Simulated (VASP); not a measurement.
# TiAl3 (Pm-3m) in VASP: notebook

Runs on TiAl3. Level: r2SCAN. Tasks: single point.

Everything below comes from runs of VASP 6.6.1. Logs are shortened: lines on timing, memory, paths and dates and some standing lists are left out, and cuts for length are marked.

**1. The cell of the first run**

It takes space group Pm-3m (No. 221, cubic). Conventional cell: a = 4.033 Å, b = 4.033 Å, c = 4.033 Å, α = 90.00°, β = 90.00°, γ = 90.00°. Within 3.8 Å of Ti (site symmetry m-3m) lie 12 Al at 2.85 Å. Within 3.8 Å of Al (site symmetry 4/mmm) lie 4 Ti at 2.85 Å and 8 Al at 2.85 Å.

**2. Single point, r2SCAN (volume scaled by 1.06)**

POSCAR reads:

```
TiAl3
1.0
    4.0332531278      0.0000000000      0.0000000000
    0.0000000000      4.0332531278      0.0000000000
    0.0000000000      0.0000000000      4.0332531278
Ti Al
1 3
Direct
    0.0000000000      0.0000000000      0.0000000000
    0.5000000000      0.5000000000      0.0000000000
    0.5000000000      0.0000000000      0.5000000000
    0.0000000000      0.5000000000      0.5000000000
```

INCAR.step1 reads:

```
PREC = Accurate
ENCUT = 520
ISMEAR = 0
SIGMA = 0.1
LREAL = False
LASPH = True
NELM = 60
NBANDS = 18
GGA = PE
ALGO = Normal
EDIFF = 1E-4
LWAVE = True
LCHARG = False
```

INCAR.step2 reads:

```
PREC = Accurate
ENCUT = 520
EDIFF = 1E-6
ISMEAR = 0
SIGMA = 0.1
LREAL = False
LASPH = True
NELM = 60
ALGO = Normal
ISIF = 2
LWAVE = False
LCHARG = True
METAGGA = R2SCAN
LMIXTAU = True
LELF = True
LVHAR = True
NBANDS = 18
ISTART = 1
```

KPOINTS reads:

```
Automatic mesh
0
Gamma
  10 10 10
```

Potentials or basis: VASP PAW PBE potentials, release 64 (Ti_sv, Al).

Launch:

```sh
$ cat potpaw_PBE.64/Ti_sv/POTCAR potpaw_PBE.64/Al/POTCAR > POTCAR
$ cp INCAR.step1 INCAR
$ mpirun -np 1 vasp_std > vasp.out
$ cp INCAR.step2 INCAR
$ mpirun -np 1 vasp_std > vasp.out
```

OUTCAR:

```text
PREC = Accurate
   ENCUT = 520
   EDIFF = 1E-6
   ISMEAR = 0
   LREAL = False
   LASPH = True
   NELM = 60
   ISIF = 2
   METAGGA = R2SCAN
   ISTART = 1

 ion  position               nearest neighbor table
   1  0.000  0.000  0.000-   2 2.85   3 2.85   4 2.85   3 2.85   4 2.85   2 2.85   4 2.85   4 2.85
                             2 2.85   3 2.85   3 2.85   2 2.85
   2  0.500  0.500  0.000-   1 2.85   3 2.85   4 2.85   3 2.85   4 2.85   1 2.85   3 2.85   3 2.85
                             1 2.85   4 2.85   4 2.85   1 2.85
   3  0.500  0.000  0.500-   1 2.85   2 2.85   4 2.85   1 2.85   2 2.85   2 2.85   4 2.85   2 2.85
                             1 2.85   4 2.85   1 2.85   4 2.85
   4  0.000  0.500  0.500-   1 2.85   2 2.85   3 2.85   1 2.85   2 2.85   1 2.85   3 2.85   1 2.85
                             2 2.85   3 2.85   2 2.85   3 2.85

  LATTYP: Found a simple cubic cell.
 ALAT       =     4.0332531278

  Lattice vectors:

 A1 = (   4.0332531278,   0.0000000000,   0.0000000000)
 A2 = (   0.0000000000,   4.0332531278,   0.0000000000)
 A3 = (   0.0000000000,   0.0000000000,   4.0332531278)

Analysis of symmetry for initial positions (statically):
=====================================================================
 Subroutine PRICEL returns:
 Original cell was already a primitive cell.

 Routine SETGRP: Setting up the symmetry group for a
 simple cubic supercell.

 Subroutine GETGRP returns: Found 48 space group operations
 (whereof 48 operations were pure point group operations)
 out of a pool of 48 trial point group operations.

The static configuration has the point symmetry O_h .

Analysis of symmetry for dynamics (positions and initial velocities):
=====================================================================
 Subroutine PRICEL returns:
 Original cell was already a primitive cell.

 Routine SETGRP: Setting up the symmetry group for a
 simple cubic supercell.

 Subroutine GETGRP returns: Found 48 space group operations
 (whereof 48 operations were pure point group operations)
 out of a pool of 48 trial point group operations.

The dynamic configuration has the point symmetry O_h .

 Subroutine INISYM returns: Found 48 space group operations
 (whereof 48 operations are pure point group operations),
 and found     1 'primitive' translations

----------------------------------------------------------------------------------------

                                     Primitive cell

  volume of cell :      65.6095

  direct lattice vectors                    reciprocal lattice vectors
     4.033253128  0.000000000  0.000000000     0.247938815  0.000000000  0.000000000
     0.000000000  4.033253128  0.000000000     0.000000000  0.247938815  0.000000000
     0.000000000  0.000000000  4.033253128     0.000000000  0.000000000  0.247938815

  length of vectors
     4.033253128  4.033253128  4.033253128     0.247938815  0.247938815  0.247938815

  position of ions in fractional coordinates (direct lattice)
     0.000000000  0.000000000  0.000000000
     0.500000000  0.500000000  0.000000000
     0.500000000  0.000000000  0.500000000
     0.000000000  0.500000000  0.500000000

  ion indices of the primitive-cell ions
   primitive index   ion index
                 1           1
                 2           2
                 3           3
                 4           4

----------------------------------------------------------------------------------------

 KPOINTS: Automatic mesh

Automatic generation of k-mesh.
 Grid dimensions read from file:
 generate k-points for:   10   10   10

 Generating k-lattice:

  Cartesian coordinates                     Fractional coordinates (reciprocal lattice)
     0.024793881  0.000000000  0.000000000     0.100000000  0.000000000  0.000000000
     0.000000000  0.024793881  0.000000000     0.000000000  0.100000000  0.000000000
     0.000000000  0.000000000  0.024793881     0.000000000  0.000000000  0.100000000

  Length of vectors
     0.024793881  0.024793881  0.024793881

  Shift w.r.t. Gamma in fractional coordinates (k-lattice)
     0.000000000  0.000000000  0.000000000

 Subroutine IBZKPT returns following result:
 ===========================================

 Found     56 irreducible k-points:

 Following reciprocal coordinates:
            Coordinates               Weight
  0.000000  0.000000  0.000000      1.000000
  0.100000  0.000000  0.000000      6.000000
  0.200000  0.000000  0.000000      6.000000
  0.300000  0.000000  0.000000      6.000000
  0.400000  0.000000  0.000000      6.000000
  0.500000  0.000000  0.000000      3.000000
[... 16 lines left out ...]
  0.200000  0.100000  0.100000     24.000000
  0.300000  0.100000  0.100000     24.000000
 [... further k-points ...]
   k-points           NKPTS =     56   k-points in BZ     NKDIM =     56   number of bands    NBANDS=     18
   number of dos      NEDOS =    301   number of ions     NIONS =      4
   total plane-waves  NPLWV =  27000
   dimension x,y,z NGX =    30 NGY =   30 NGZ =   30
   dimension x,y,z NGXF=    60 NGYF=   60 NGZF=   60
   ions per type =               1   3
   NGX,Y,Z   is equivalent  to a cutoff of  12.37, 12.37, 12.37 a.u.
   NGXF,Y,Z  is equivalent  to a cutoff of  24.73, 24.73, 24.73 a.u.
 SYSTEM =  unknown system
   PREC   = accura    normal or accurate (medium, high low for compatibility)
   ISTART =      1    job   : 0-new  1-cont  2-samecut
   ICHARG =      0    charge: 1-file 2-atom 10-const
   ISPIN  =      1    spin polarized calculation?
   LNONCOLLINEAR =      F non collinear calculations
   LSORBIT =      F    spin-orbit coupling
   LASPH  =      T    aspherical Exc in radial PAW
   ENCUT  =  520.0 eV  38.22 Ry    6.18 a.u.   7.50  7.50  7.50*2*pi/ulx,y,z
   NELM   =     60;   NELMIN=  2; NELMDL=  0     # of ELM steps
   EDIFF  = 0.1E-05   stopping-criterion for ELM
   LREAL  =      F    real-space projection
   EDIFFG = 0.1E-04   stopping-criterion for IOM
   NSW    =      0    number of steps for IOM
   IBRION =     -1    ionic relax: 0-MD 1-quasi-New 2-CG
   NFREE  =      0    steps in history (QN), initial steepest desc. (CG)
   ISIF   =      2    stress and relaxation
   ISYM   =      2    0-nonsym 1-usesym 2-fastsym
   POTIM  = 0.5000    time-step for ionic-motion
   TEBEG  =    0.0;   TEEND  =   0.0 temperature during run
   PSTRESS=    0.0 pullay stress
   NELECT =      21.0000    total number of electrons
   NUPDOWN=      -1.0000    fix difference up-down
   EMIN   =  10.00;   EMAX   =-10.00  energy-range for DOS
   EFERMI =   0.00;   METHOD = LEGACY
   ISMEAR =     0;   SIGMA  =   0.10  broadening in eV -4-tet -1-fermi 0-gaus
   EFERMI_NEDOS =   21; number of points for ismear=-14 and -15
   IALGO  =     38    algorithm
   IMIX   =      4    mixing-type and parameters
     AMIX     =   0.40;   BMIX     =  1.00
     AMIX_MAG =   1.60;   BMIX_MAG =  1.00
  volume/ion in A,a.u.               =      16.40       110.69
  Fermi-wavevector in a.u.,A,eV,Ry     =   1.119848  2.116206 17.062519  1.254060
  Thomas-Fermi vector in A             =   2.256490
   LORBIT       =      0    0 simple, 1 ext, 2 COOP (PROOUT), +10 PAW based schemes
   METAGGA = R2SCAN    functional components
   LHFCALC =     F    Hartree Fock is set to
   AEXX    =    0.0000 exact exchange contribution
   IVDW    =     0    specifies the selected vdW correction
   LEPSILON=     F    determine dielectric tensor
   LRPA    =     F    only Hartree local field effects (RPA)
 non-spin polarized calculation
 Gauss-broadening in eV      SIGMA  =   0.10
  energy-cutoff  :      520.00
  volume of cell :       65.61
 maximum number of plane-waves:      1791
 NGX is ok and might be reduce to    30
   NGX = 15   NGY = 15   NGZ = 15

 number of electron      20.9999997 magnetization

 Free energy of the ion-electron system (eV)
  ---------------------------------------------------
  ext. energy  EPLUGINS =         0.00000000
  ---------------------------------------------------
  free energy    TOTEN  =       -34.74748128 eV

  energy without entropy =      -34.73671420  energy(sigma->0) =      -34.74209774

 E-fermi :   8.5678     XC(G=0): -11.3445

 val. band max:        8.5443656635   @ k =   0.4000   0.2000   0.0000
 cond. band min:       8.5706983039   @ k =   0.2000   0.1000   0.0000
 fundamental gap:      0.0263326404
 Fermi energy:         8.5678399565

 k-point     1 :       0.0000    0.0000    0.0000
  band No.  band energies     occupation
      1     -50.9312      2.00000
      2     -26.1802      2.00000
      3     -26.1802      2.00000
      4     -26.1802      2.00000
      5      -2.5943      2.00000
      6       5.4638      2.00000
[... 10 lines left out ...]
     17      14.2906      0.00000
     18      14.2906      0.00000

 k-point     2 :       0.1000    0.0000    0.0000
  band No.  band energies     occupation
      1     -50.9311      2.00000
      2     -26.1818      2.00000
      3     -26.1801      2.00000
      4     -26.1801      2.00000
      5      -2.4959      2.00000
      6       4.5967      2.00000
[... 10 lines left out ...]
     17      14.1299      0.00000
     18      14.1299      0.00000

 k-point     3 :       0.2000    0.0000    0.0000
  band No.  band energies     occupation
      1     -50.9309      2.00000
      2     -26.1860      2.00000
      3     -26.1798      2.00000
      4     -26.1798      2.00000
      5      -2.2031      2.00000
      6       3.3291      2.00000
[... 10 lines left out ...]
     17      13.4454      0.00000
     18      13.4454      0.00000

 k-point     4 :       0.3000    0.0000    0.0000
  band No.  band energies     occupation
      1     -50.9307      2.00000
      2     -26.1911      2.00000
      3     -26.1794      2.00000
      4     -26.1794      2.00000
      5      -1.7249      2.00000
      6       2.0837      2.00000
[... 375 lines left out ...]
      4     -26.1815      2.00000
      5      -2.3004      2.00000
      6       4.5883      2.00000
[... 10 lines left out ...]
     17      13.7947      0.00000
     18      13.7947      0.00000

 k-point    23 :       0.2000    0.1000    0.1000
  band No.  band energies     occupation
      1     -50.9308      2.00000
      2     -26.1857      2.00000
      3     -26.1813      2.00000
      4     -26.1811      2.00000
      5      -2.0102      2.00000
      6       3.4743      2.00000
[... 10 lines left out ...]
     17      13.3367      0.00000
     18      13.3965      0.00000

 k-point    24 :       0.3000    0.1000    0.1000
  band No.  band energies     occupation
      1     -50.9306      2.00000
      2     -26.1908      2.00000
      3     -26.1809      2.00000
      4     -26.1807      2.00000
      5      -1.5368      2.00000
      6       2.2509      2.00000
[... 10 lines left out ...]
     17      12.7647      0.00000
     18      14.1284      0.00000

 [... further k-points ...]
[... 5 lines left out ...]
  --------------------------------------------------------------------------------------
  -------------------------------------------------------------------------------------
  Total       -2.5048884     -2.5048884     -2.5048884     -0.0000000      0.0000000      0.0000000
  in kB      -61.1691625    -61.1691625    -61.1691625     -0.0000000      0.0000000      0.0000000
  external PRESSURE =     -61.1691625 kB  Pullay stress =       0.0000000 kB

 VOLUME and BASIS-vectors are now :
 -----------------------------------------------------------------------------
  energy-cutoff  :      520.00
  volume of cell :       65.61
      direct lattice vectors                 reciprocal lattice vectors
     4.033253128  0.000000000  0.000000000     0.247938815  0.000000000  0.000000000
     0.000000000  4.033253128  0.000000000     0.000000000  0.247938815  0.000000000
     0.000000000  0.000000000  4.033253128     0.000000000  0.000000000  0.247938815

 POSITION                                       TOTAL-FORCE (eV/Angst)
 -----------------------------------------------------------------------------------
      0.00000      0.00000      0.00000         0.000000      0.000000      0.000000
      2.01663      2.01663      0.00000         0.000000      0.000000      0.000000
      2.01663      0.00000      2.01663         0.000000      0.000000      0.000000
      0.00000      2.01663      2.01663         0.000000      0.000000      0.000000
 -----------------------------------------------------------------------------------
    total drift:                                0.000000     -0.000000     -0.000000

  FREE ENERGIE OF THE ION-ELECTRON SYSTEM (eV)
  ---------------------------------------------------
  free  energy   TOTEN  =       -34.7474812817 eV

  energy  without entropy=      -34.7367141979  energy(sigma->0) =      -34.74209774
```

Wall time 96 s (1 thread of Intel Xeon 6975P-C (Granite Rapids), shared host); peak memory 0.21 GiB.

What came out:

```yaml
Free_energy: -34.7475 eV
Pressure: -6.1 GPa
```

Caveat: the PAW data sets were made with another functional, which shifts forces and pressure a little.

(Part 1 of 2 ends here.)
